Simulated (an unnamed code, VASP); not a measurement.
## Two plane-wave programs on Al3Cu

```
Al Cu
1.0
     2.77378    0.00000    0.00000
     0.00000    2.77378    0.00000
     0.00000    0.00000    7.81962
Al Cu
3 1
Direct
  0.00000 0.00000 0.50000
  0.50000 0.50000 0.22335
  0.50000 0.50000 0.77665
  0.00000 0.00000 0.00000
```

Change from the starting cell: strain along c alone, the other axes held, atoms relaxed: +3.0 %.

Alike in both runs: functional r2SCAN; k mesh 18 × 18 × 8; occupations gaussian, width 0.1 eV; no spin polarisation.

The unnamed code relaxed the structure, and its values are those at the end. VASP's run is a single point on that final structure, the one shown.

```csv
,VASP,unnamed code
version,VASP 6.6.1,unnamed code
potentials or method,"VASP PAW PBE potentials, release 64 (Al, Cu)","scalar-relativistic, plane waves, PAW"
plane-wave cutoff (eV),520,500
valence electrons in the cell,20,28
```

```csv
,VASP,unnamed code,unnamed code less VASP
gap on the k mesh at the Fermi level (eV),none,none,-
pressure (GPa),-3.1,-3.0,+0.15
rms of the force components (eV/Å),0.007,0.001,-0.0061
```

VASP's potentials were made for PBE, not for r2SCAN. A gap of «none» marks a metal or a gap that the smearing closes. The functional is the same, so the differences come from potentials, cutoffs and numerics. VASP's potentials hold 20 valence electrons a cell and the unnamed code's 28, so a difference there can come from the potentials and not from the codes. The unnamed code's warnings: stress scf threshold loose.

Cost of the runs:

- unnamed code: 191 s of wall time on 1 thread of an AMD EPYC (Zen 3), started by `dft run input.yaml --threads 1 --pin off --max-ram 2560MiB --backend cpu --events-out ev --progress --plain --runs-dir out`.

Each run was timed once on a host shared with other jobs, which can slow it. The unnamed code's time covers its whole relaxation, of 2 steps. The unnamed code was a development build.
